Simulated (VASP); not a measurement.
Wanted: the native input for a VASP 6.6.1 run.

- Task: relaxation of the atoms
- Functional: PBE
- Potentials or basis: VASP PAW PBE potentials, release 64 (Si, W_sv)
- Cutoff: 520 eV
- k mesh: 20 × 20 × 20
- Occupations: fermi-dirac, width 0.05 eV
- Spin: no spin polarisation
- Dipole correction: no
- Further INCAR settings: ALGO = Normal; EDIFF = 1e-06; IBRION = 2; EDIFFG = -0.02; NSW = 80

The structure of Si2W lies in POSCAR:

```
Si2W
1.0
   -1.5740969181      1.5740969181      3.8350306363
    1.5740969181     -1.5740969181      3.8350306363
    1.5740969181      1.5740969181     -3.8350306363
Si W
2 1
Direct
    0.3343886318      0.3343886318      0.0000000000
    0.6656113682      0.6656113682      0.0000000000
    0.0000000000      0.0000000000      0.0000000000
```

One way to write it, as run:

INCAR

```
PREC = Accurate
ENCUT = 520
EDIFF = 1E-6
ISMEAR = -1
SIGMA = 0.05
LREAL = F
LASPH = T
NELM = 80
ALGO = Normal
ISIF = 2
LWAVE = F
LCHARG = F
GGA = PE
IBRION = 2
NSW = 80
EDIFFG = -0.02
KPAR = 4
```

KPOINTS

```
Automatic mesh
0
Gamma
  20 20 20
```

Potentials or basis: VASP PAW PBE potentials, release 64 (Si, W_sv).

The run is started by

```bash
$ cat potpaw_PBE.64/Si/POTCAR potpaw_PBE.64/W_sv/POTCAR > POTCAR
$ mpirun -np 4 vasp_std > vasp.out
```

It gave:

```json
{"Energy gained by relaxing": "0.5 meV/atom", "Ionic steps": "3", "Pressure after relaxing": "19.9 GPa", "Band gap on the k mesh": "zero (bands 11 and 12 overlap by 1.45 eV)"}
```

Caveat: spin-orbit coupling is left out, which moves the levels of the heavy elements.

Wall time 5.5 min on 4 MPI ranks on Intel(R) Xeon(R) Platinum 8259CL CPU @ 2.50GHz (Skylake/Cascade Lake), on a shared host, peak memory 0.5 GiB a rank.
